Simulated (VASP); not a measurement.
# ZnCl3 (P6_3/mmc) in VASP: notebook, part 2 of 2

VASP 6.6.1. Earlier steps stand in the parts before.

### Step 4. Relaxation of cell and atoms, PBE

This run uses another cell than the first one, of 21.02 Å³/atom.

File INCAR:

```
PREC     = Accurate       # precision mode
ENCUT    = 600            # plane-wave cutoff, eV
EDIFF    = 1E-7           # SCF threshold, eV
ISMEAR   = 0              # smearing method
SIGMA    = 0.1            # smearing width, eV
LREAL    = False          # projectors in reciprocal space
LASPH    = True           # aspherical terms in the spheres
NELM     = 80             # most SCF steps
ALGO     = Normal         # electronic algorithm
ISIF     = 3              # what is computed and relaxed
LWAVE    = False          # write WAVECAR
LCHARG   = False          # write CHGCAR
GGA      = PE             # functional
IBRION   = 2              # ionic algorithm
NSW      = 90             # ionic steps
EDIFFG   = -0.04          # ionic threshold
```

File KPOINTS:

```
regular mesh
0
Gamma
  6 6 2
```

File POSCAR:

```
ZnCl3
1.0
    4.7841819100      0.0000000000      0.0000000000
   -2.3920909600      4.1432230700      0.0000000000
    0.0000000000      0.0000000000      8.4818919900
Zn Cl
2 6
Direct
    0.3333333300      0.6666666700      0.2500000000
    0.6666666700      0.3333333300      0.7500000000
    0.0000000000      0.0000000000      0.2500000000
    0.0000000000      0.0000000000      0.7500000000
    0.3333333300      0.6666666700      0.5699999900
    0.6666666700      0.3333333300      0.0699999900
    0.3333333300      0.6666666700      0.9300000100
    0.6666666700      0.3333333300      0.4300000100
```

Potentials or basis: VASP PAW PBE potentials, release 64 (Zn, Cl).

The run is started by

```console
$ cat potpaw_PBE.64/Zn/POTCAR potpaw_PBE.64/Cl/POTCAR > POTCAR
$ mpirun -np 1 vasp_std > vasp.out
```

OUTCAR:

```text
PREC = Accurate
   ENCUT = 600
   EDIFF = 1E-7
   ISMEAR = 0
   LREAL = False
   LASPH = True
   NELM = 80
   ISIF = 3
   GGA = PE
   IBRION = 2
   NSW = 90
   EDIFFG = -0.04

 ion  position               nearest neighbor table
   1  0.333  0.667  0.250-   5 2.71   7 2.71   3 2.76   3 2.76   3 2.76
   2  0.667  0.333  0.750-   6 2.71   8 2.71   4 2.76   4 2.76   4 2.76
   3  0.000  0.000  0.250-   1 2.76   1 2.76   1 2.76
   4  0.000  0.000  0.750-   2 2.76   2 2.76   2 2.76
   5  0.333  0.667  0.570-   1 2.71
   6  0.667  0.333  0.070-   2 2.71
   7  0.333  0.667  0.930-   1 2.71
   8  0.667  0.333  0.430-   2 2.71

  LATTYP: Found a hexagonal cell.
 ALAT       =     4.7841819100
 C/A-ratio  =     1.7729033196

  Lattice vectors:

 A1 = (   4.7841819100,   0.0000000000,   0.0000000000)
 A2 = (  -2.3920909600,   4.1432230700,   0.0000000000)
 A3 = (   0.0000000000,   0.0000000000,   8.4818919900)

Analysis of symmetry for initial positions (statically):
=====================================================================
[... 166 lines left out ...]

--------------------------------------- Ionic step        1  -------------------------------------------

 number of electron      65.9999976 magnetization

 Free energy of the ion-electron system (eV)
  ---------------------------------------------------
  ext. energy  EPLUGINS =         0.00000000
  ---------------------------------------------------
  free energy    TOTEN  =       -14.21074318 eV

  energy without entropy =      -14.16138868  energy(sigma->0) =      -14.18606593

------------------------ aborting loop because EDIFF is reached ----------------------------------------

  FORCE on cell =-STRESS in cart. coord.  units (eV):
  Direction    XX          YY          ZZ          XY          YZ          ZX
  --------------------------------------------------------------------------------------
  -------------------------------------------------------------------------------------
  Total       -0.0617081     -0.0617081     -4.7480962      0.0000000      0.0000000     -0.0000000
  in kB       -0.5880492     -0.5880492    -45.2471629      0.0000000      0.0000000     -0.0000000
  external PRESSURE =     -15.4744204 kB  Pullay stress =       0.0000000 kB
[... 1300 lines left out ...]
     38       6.2834      0.00000
     39       7.7947      0.00000

[... ionic steps 4 to 28 ...]

--------------------------------------- Ionic step       29  -------------------------------------------

 number of electron      65.9999981 magnetization

------------------------ aborting loop because EDIFF is reached ----------------------------------------
[... 79 lines left out ...]
--------------------------------------- Ionic step       31  -------------------------------------------

 number of electron      65.9999976 magnetization

 Free energy of the ion-electron system (eV)
  ---------------------------------------------------
  ext. energy  EPLUGINS =         0.00000000
  ---------------------------------------------------
  free energy    TOTEN  =       -16.04595188 eV

  energy without entropy =      -15.96126711  energy(sigma->0) =      -16.00360949

 E-fermi :  -1.1236     XC(G=0):  -8.1969

 val. band max:       -1.1245791893   @ k =   0.1667  -0.0000   0.5000
 cond. band min:      -1.0943408313   @ k =   0.0000   0.0000   0.5000
 fundamental gap:      0.0302383580
 Fermi energy:        -1.1236452707
[... 621 lines left out ...]
  FREE ENERGIE OF THE ION-ELECTRON SYSTEM (eV)
  ---------------------------------------------------
  free  energy   TOTEN  =       -16.0459518837 eV

  energy  without entropy=      -15.9612671055  energy(sigma->0) =      -16.00360949

 reached required accuracy - stopping structural energy minimisation
```

It took 89 min on 1 thread of Intel Xeon 8259CL, shared host; peak memory 0.39 GiB.

Results:

```yaml
Free_energy: -16.0460 eV
Relaxed_volume: 26.97 Å³/atom
Relaxed_cell: a = 5.794 Å, b = 5.794 Å, c = 7.421 Å, α = 90.00°, β = 90.00°, γ = 120.00°
Space_group_after_relaxing_to_0.1_Å: P6_3/mmc (No. 194)
Energy_gained_by_relaxing: 229.4 meV/atom
Ionic_steps: 31
Pressure_after_relaxing: 0.1 GPa
Largest_force_after_relaxing: 0.020 eV/Å
Band_gap_on_the_k_mesh: zero (bands 33 and 34 overlap by 0.27 eV)
```

Forces in eV/Å, atoms in the order of the input:
```
Zn   0.000  0.000  0.000
Zn   0.000  0.000  0.000
Cl   0.000  0.000  0.000
Cl   0.000  0.000  0.000
Cl   0.000  0.000  0.020
Cl   0.000  0.000  0.020
Cl   0.000  0.000 -0.020
Cl   0.000  0.000 -0.020
```

Stress tensor (GPa, compression positive):
```
0.00 0.00 0.00
0.00 0.00 0.00
0.00 0.00 0.21
```

Step by step:
| step | energy change (eV) | largest force (eV/Å) | pressure (GPa) | volume (Å³) |
| --- | --- | --- | --- | --- |
| 1 | 0.0000 | 0.9837 | -1.55 | 168.13 |
| 2 | -0.3258 | 1.0739 | -0.25 | 163.19 |
| 3 | -0.7952 | 0.2979 | 8.06 | 148.43 |
| 4 | -0.8122 | 0.8213 | 4.35 | 153.12 |
| 5 | -0.8370 | 0.6416 | 5.78 | 151.10 |
| 6 | -0.9838 | 0.4114 | 6.08 | 152.59 |
| 7 | -1.0554 | 0.8048 | 8.55 | 156.81 |
| 8 | -1.1057 | 0.1706 | 7.15 | 155.04 |
| 9 | -1.3605 | 0.0251 | 4.68 | 162.31 |
| 10 | -1.6618 | 0.3379 | 0.52 | 180.83 |
| 11 | -1.6867 | 0.4572 | -0.43 | 187.19 |
| 12 | -1.6886 | 0.4963 | -0.70 | 189.30 |
| 13 | -1.7422 | 0.3243 | -0.30 | 192.13 |
| 14 | -1.7882 | 0.1400 | 0.75 | 197.79 |
| 15 | -1.7883 | 0.1117 | 0.69 | 197.50 |
| 16 | -1.7987 | 0.0901 | 0.44 | 201.48 |
| 17 | -1.8068 | 0.0457 | -0.06 | 211.42 |
| 18 | -1.8070 | 0.0503 | -0.01 | 210.25 |
| 19 | -1.8080 | 0.0532 | -0.01 | 210.39 |
| 20 | -1.8112 | 0.0614 | 0.01 | 210.78 |
| 21 | -1.8177 | 0.0783 | 0.05 | 211.54 |
| 22 | -1.8286 | 0.1111 | 0.16 | 212.97 |
| 23 | -1.8234 | 0.1579 | 0.59 | 215.45 |
| 24 | -1.8318 | 0.1484 | 0.32 | 213.93 |
| 25 | -1.8319 | 0.1545 | 0.37 | 214.29 |
| 26 | -1.8324 | 0.1433 | 0.35 | 214.43 |
| 27 | -1.8336 | 0.1097 | 0.28 | 214.84 |
| 28 | -1.8346 | 0.0422 | 0.15 | 215.66 |
| 29 | -1.8346 | 0.0332 | 0.14 | 215.77 |
| 30 | -1.8348 | 0.0299 | 0.12 | 215.76 |
| 31 | -1.8352 | 0.0200 | 0.07 | 215.73 |

Final structure:
```
Zn Cl
1.0
     5.79386    0.00000    0.00000
    -2.89693    5.01763    0.00000
     0.00000    0.00000    7.42057
Zn Cl
2 6
Direct
  0.33333 0.66667 0.25000
  0.66667 0.33333 0.75000
  0.00000 0.00000 0.25000
  0.00000 0.00000 0.75000
  0.33333 0.66667 0.53386
  0.66667 0.33333 0.03386
  0.33333 0.66667 0.96614
  0.66667 0.33333 0.46614
```

Caveat: the k points lie up to 0.42 Å⁻¹ apart in the final cell; the volume moved by over 15 % at a fixed basis, so the end points are rough.

### Step 5. Single point, PBE

This run uses another cell than the first one, of 28.78 Å³/atom.

File INCAR:

```
SYSTEM = ZnCl3
  ALGO = Normal
  EDIFF = 1E-6
  ENCUT = 520
  GGA = PE
  ISIF = 2
  ISMEAR = 0
  LASPH = .TRUE.
  LCHARG = .TRUE.
  LELF = .TRUE.
  LREAL = .FALSE.
  LVHAR = .TRUE.
  LWAVE = .FALSE.
  NBANDS = 43
  NELM = 100
  PREC = Accurate
  SIGMA = 0.1
```

File KPOINTS:

```
k-points
0
G
  12 12 4
  0 0 0
```

File POSCAR:

```
ZnCl3
1.0
    4.5454537133      0.0000000000      0.0000000000
   -2.2727268566      3.9364783875      0.0000000000
    0.0000000000      0.0000000000     12.8692312917
Zn Cl
2 6
Direct
    0.3333333333      0.6666666667      0.2500000000
    0.6666666667      0.3333333333      0.7500000000
    0.0000000000      0.0000000000      0.2500000000
    0.0000000000      0.0000000000      0.7500000000
    0.3333333333      0.6666666667      0.4205038994
    0.6666666667      0.3333333333      0.9205038994
    0.3333333333      0.6666666667      0.0794961006
    0.6666666667      0.3333333333      0.5794961006
```

Potentials or basis: VASP PAW PBE potentials, release 64 (Zn, Cl).

The run is started by

```console
$ cat potpaw_PBE.64/Zn/POTCAR potpaw_PBE.64/Cl/POTCAR > POTCAR
$ mpirun -np 1 vasp_std > vasp.out
```

OUTCAR:

```text
SYSTEM = ZnCl3
   EDIFF = 1E-6
   ENCUT = 520
   GGA = PE
   ISIF = 2
   ISMEAR = 0
   LASPH = .TRUE.
   LREAL = .FALSE.
   NELM = 100
   PREC = Accurate

 ion  position               nearest neighbor table
   1  0.333  0.667  0.250-   5 2.19   7 2.19   3 2.62   3 2.62   3 2.62
   2  0.667  0.333  0.750-   6 2.19   8 2.19   4 2.62   4 2.62   4 2.62
   3  0.000  0.000  0.250-   1 2.62   1 2.62   1 2.62
   4  0.000  0.000  0.750-   2 2.62   2 2.62   2 2.62
   5  0.333  0.667  0.421-   1 2.19
   6  0.667  0.333  0.921-   2 2.19
   7  0.333  0.667  0.079-   1 2.19
   8  0.667  0.333  0.579-   2 2.19

  LATTYP: Found a hexagonal cell.
 ALAT       =     4.5454537133
 C/A-ratio  =     2.8312314025

  Lattice vectors:

 A1 = (   4.5454537133,   0.0000000000,   0.0000000000)
 A2 = (  -2.2727268566,   3.9364783875,   0.0000000000)
 A3 = (   0.0000000000,   0.0000000000,  12.8692312917)

Analysis of symmetry for initial positions (statically):
=====================================================================
 Subroutine PRICEL returns:
 Original cell was already a primitive cell.

 Routine SETGRP: Setting up the symmetry group for a
 hexagonal supercell.

 Subroutine GETGRP returns: Found 24 space group operations
 (whereof 12 operations were pure point group operations)
 out of a pool of 24 trial point group operations.

The static configuration has the point symmetry D_3d.
 The point group associated with its full space group is D_6h.

Analysis of symmetry for dynamics (positions and initial velocities):
=====================================================================
 Subroutine PRICEL returns:
 Original cell was already a primitive cell.

 Routine SETGRP: Setting up the symmetry group for a
 hexagonal supercell.

 Subroutine GETGRP returns: Found 24 space group operations
 (whereof 12 operations were pure point group operations)
 out of a pool of 24 trial point group operations.

The dynamic configuration has the point symmetry D_3d.
 The point group associated with its full space group is D_6h.

 Subroutine INISYM returns: Found 24 space group operations
 (whereof 12 operations are pure point group operations),
 and found     1 'primitive' translations

----------------------------------------------------------------------------------------

                                     Primitive cell

  volume of cell :     230.2702

  direct lattice vectors                    reciprocal lattice vectors
     4.545453713  0.000000000  0.000000000     0.220000040  0.127017082  0.000000000
    -2.272726857  3.936478387  0.000000000     0.000000000  0.254034165  0.000000000
     0.000000000  0.000000000 12.869231292     0.000000000  0.000000000  0.077704719

  length of vectors
     4.545453713  4.545453713 12.869231292     0.254034165  0.254034165  0.077704719

  position of ions in fractional coordinates (direct lattice)
     0.333333333  0.666666667  0.250000000
     0.666666667  0.333333333  0.750000000
     0.000000000  0.000000000  0.250000000
     0.000000000  0.000000000  0.750000000
     0.333333333  0.666666667  0.420503899
     0.666666667  0.333333333  0.920503899
[... 45 lines left out ...]
  0.250000 -0.000000  0.000000      6.000000
  0.333333 -0.000000  0.000000      6.000000
  0.416667 -0.000000  0.000000      6.000000
[... 16 lines left out ...]
  0.250000 -0.000000  0.250000     12.000000
  0.333333 -0.000000  0.250000     12.000000
 [... further k-points ...]
   k-points           NKPTS =     57   k-points in BZ     NKDIM =     57   number of bands    NBANDS=     43
   number of dos      NEDOS =    301   number of ions     NIONS =      8
   total plane-waves  NPLWV = 124416
   dimension x,y,z NGX =    36 NGY =   36 NGZ =   96
   dimension x,y,z NGXF=    72 NGYF=   72 NGZF=  192
   ions per type =               2   6
   NGX,Y,Z   is equivalent  to a cutoff of  13.17, 13.17, 12.40 a.u.
   NGXF,Y,Z  is equivalent  to a cutoff of  26.33, 26.33, 24.80 a.u.
 SYSTEM =  ZnCl3
   PREC   = accura    normal or accurate (medium, high low for compatibility)
   ISTART =      0    job   : 0-new  1-cont  2-samecut
   ICHARG =      2    charge: 1-file 2-atom 10-const
   ISPIN  =      1    spin polarized calculation?
   LNONCOLLINEAR =      F non collinear calculations
   LSORBIT =      F    spin-orbit coupling
   LASPH  =      T    aspherical Exc in radial PAW
   ENCUT  =  520.0 eV  38.22 Ry    6.18 a.u.   8.45  8.45 23.93*2*pi/ulx,y,z
   NELM   =    100;   NELMIN=  2; NELMDL= -5     # of ELM steps
   EDIFF  = 0.1E-05   stopping-criterion for ELM
   LREAL  =      F    real-space projection
   EDIFFG = 0.1E-04   stopping-criterion for IOM
   NSW    =      0    number of steps for IOM
   IBRION =     -1    ionic relax: 0-MD 1-quasi-New 2-CG
   NFREE  =      0    steps in history (QN), initial steepest desc. (CG)
   ISIF   =      2    stress and relaxation
   ISYM   =      2    0-nonsym 1-usesym 2-fastsym
   POTIM  = 0.5000    time-step for ionic-motion
   TEBEG  =    0.0;   TEEND  =   0.0 temperature during run
   PSTRESS=    0.0 pullay stress
   NELECT =      66.0000    total number of electrons
   NUPDOWN=      -1.0000    fix difference up-down
   EMIN   =  10.00;   EMAX   =-10.00  energy-range for DOS
   EFERMI =   0.00;   METHOD = LEGACY
   ISMEAR =     0;   SIGMA  =   0.10  broadening in eV -4-tet -1-fermi 0-gaus
   EFERMI_NEDOS =   21; number of points for ismear=-14 and -15
   IALGO  =     38    algorithm
   IMIX   =      4    mixing-type and parameters
     AMIX     =   0.40;   BMIX     =  1.00
     AMIX_MAG =   1.60;   BMIX_MAG =  1.00
  volume/ion in A,a.u.               =      28.78       194.24
  Fermi-wavevector in a.u.,A,eV,Ry     =   1.079386  2.039744 15.851805  1.165075
  Thomas-Fermi vector in A             =   2.215350
   LORBIT       =      0    0 simple, 1 ext, 2 COOP (PROOUT), +10 PAW based schemes
   GGA     = PE    functional components
   LHFCALC =     F    Hartree Fock is set to
   AEXX    =    0.0000 exact exchange contribution
   IVDW    =     0    specifies the selected vdW correction
   LEPSILON=     F    determine dielectric tensor
   LRPA    =     F    only Hartree local field effects (RPA)
 non-spin polarized calculation
 Gauss-broadening in eV      SIGMA  =   0.10
  energy-cutoff  :      520.00
  volume of cell :      230.27
 maximum number of plane-waves:      6264
 NGX is ok and might be reduce to    36

 number of electron      66.0000031 magnetization

 Free energy of the ion-electron system (eV)
  ---------------------------------------------------
  ext. energy  EPLUGINS =         0.00000000
  ---------------------------------------------------
  free energy    TOTEN  =       -17.20597831 eV

  energy without entropy =      -17.13094730  energy(sigma->0) =      -17.16846281

 E-fermi :  -1.5018     XC(G=0):  -7.6876

 val. band max:       -1.5026122956   @ k =   0.4167  -0.0000   0.0000
 cond. band min:      -1.5012947591   @ k =   0.3333   0.3333   0.0000
 fundamental gap:      0.0013175365
 Fermi energy:        -1.5018490123

 k-point     1 :       0.0000    0.0000    0.0000
  band No.  band energies     occupation
      1     -15.4886      2.00000
      2     -15.3559      2.00000
      3     -14.9200      2.00000
      4     -14.6908      2.00000
      5     -14.4789      2.00000
      6     -14.4136      2.00000
[... 1093 lines left out ...]
     42       7.5623      0.00000
     43       7.6689      0.00000

 [... further k-points ...]

------------------------ aborting loop because EDIFF is reached ----------------------------------------

  FORCE on cell =-STRESS in cart. coord.  units (eV):
  Direction    XX          YY          ZZ          XY          YZ          ZX
  --------------------------------------------------------------------------------------
  -------------------------------------------------------------------------------------
  Total       -0.0737321     -0.0737321      0.1213720     -0.0000000      0.0000000      0.0000000
  in kB       -0.5130144     -0.5130144      0.8444841     -0.0000000      0.0000000      0.0000000
  external PRESSURE =      -0.0605149 kB  Pullay stress =       0.0000000 kB

 VOLUME and BASIS-vectors are now :
 -----------------------------------------------------------------------------
  energy-cutoff  :      520.00
  volume of cell :      230.27
      direct lattice vectors                 reciprocal lattice vectors
     4.545453713  0.000000000  0.000000000     0.220000040  0.127017082  0.000000000
    -2.272726857  3.936478387  0.000000000     0.000000000  0.254034165  0.000000000
     0.000000000  0.000000000 12.869231292     0.000000000  0.000000000  0.077704719

 POSITION                                       TOTAL-FORCE (eV/Angst)
 -----------------------------------------------------------------------------------
     -0.00000      2.62432      3.21731        -0.000000      0.000000     -0.000000
      2.27273      1.31216      9.65192        -0.000000     -0.000000     -0.000000
      0.00000      0.00000      3.21731        -0.000000      0.000000     -0.000000
      0.00000      0.00000      9.65192         0.000000     -0.000000     -0.000000
     -0.00000      2.62432      5.41156         0.000000      0.000000      0.024570
      2.27273      1.31216     11.84618         0.000000     -0.000000      0.024570
     -0.00000      2.62432      1.02305         0.000000      0.000000     -0.024570
      2.27273      1.31216      7.45767         0.000000     -0.000000     -0.024570
 -----------------------------------------------------------------------------------
    total drift:                               -0.000001      0.000000     -0.000000

  FREE ENERGIE OF THE ION-ELECTRON SYSTEM (eV)
  ---------------------------------------------------
  free  energy   TOTEN  =       -17.2059783141 eV

  energy  without entropy=      -17.1309472959  energy(sigma->0) =      -17.16846281
```

Run time: 16 min. Hardware: 1 thread of Intel Xeon 8259CL, shared host; peak memory 0.63 GiB.

Results:

* Free energy: -17.2060 eV
* Pressure: 0.0 GPa
* Largest force: 0.025 eV/Å
* Band gap on the k mesh: zero (bands 33 and 34 overlap by 0.38 eV)

Forces on the atoms (eV/Å):
```
Zn   0.000  0.000  0.000
Zn   0.000  0.000  0.000
Cl   0.000  0.000  0.000
Cl   0.000  0.000  0.000
Cl   0.000  0.000  0.025
Cl   0.000  0.000  0.025
Cl   0.000  0.000 -0.025
Cl   0.000  0.000 -0.025
```

Levels at points of the mesh, in eV from the Fermi level:
```
           k point  band 31  band 32  band 33  band 34  band 35  band 36
(0.00, 0.00, 0.00)    -0.29    -0.29    -0.28    -0.28     3.87     4.42
(0.50, 0.00, 0.00)    -0.17    -0.08    -0.06     0.01     5.06     5.11
(0.00, 0.00, 0.50)    -0.28    -0.28    -0.28    -0.28     4.15     4.15
(0.50, 0.00, 0.50)    -0.13    -0.13     0.07     0.07     5.09     5.09
```

### Step 6. Overview

```csv
task,cell,k mesh,cutoff (eV),gap on the mesh (eV),pressure (GPa),largest force (eV/Å)
single point,"a = 4.563, b = 4.563, c = 12.724 Å, angles 90.0, 90.0, 120.0°, 8 atoms, atomic positions A",6 × 6 × 2,520,none,0.0,0.01
single point,"a = 4.784, b = 4.784, c = 8.482 Å, angles 90.0, 90.0, 120.0°, 8 atoms, atomic positions B",6 × 6 × 2,520,none,-1.6,0.98
relaxation of cell and atoms,"relaxed from a = 4.784, b = 4.784, c = 8.482 Å, angles 90.0, 90.0, 120.0°, 8 atoms, atomic positions B",6 × 6 × 2,600,none,0.1,0.02
single point,"a = 4.545, b = 4.545, c = 12.869 Å, angles 90.0, 90.0, 120.0°, 8 atoms, atomic positions C",12 × 12 × 4,520,none,0.0,0.02
```

Alike in all rows: level PBE; potentials or basis VASP PAW PBE potentials, release 64 (Zn, Cl); no spin polarisation; smearing gaussian 0.1 eV.

Caveats: some runs use coarse meshes; the volume moved by over 15 % at a fixed basis, so the end points are rough (at least some runs).

Absolute energies hang on the potentials; compare differences alone.

The gap in the log of VASP goes by the Fermi energy; the results here count the filled bands.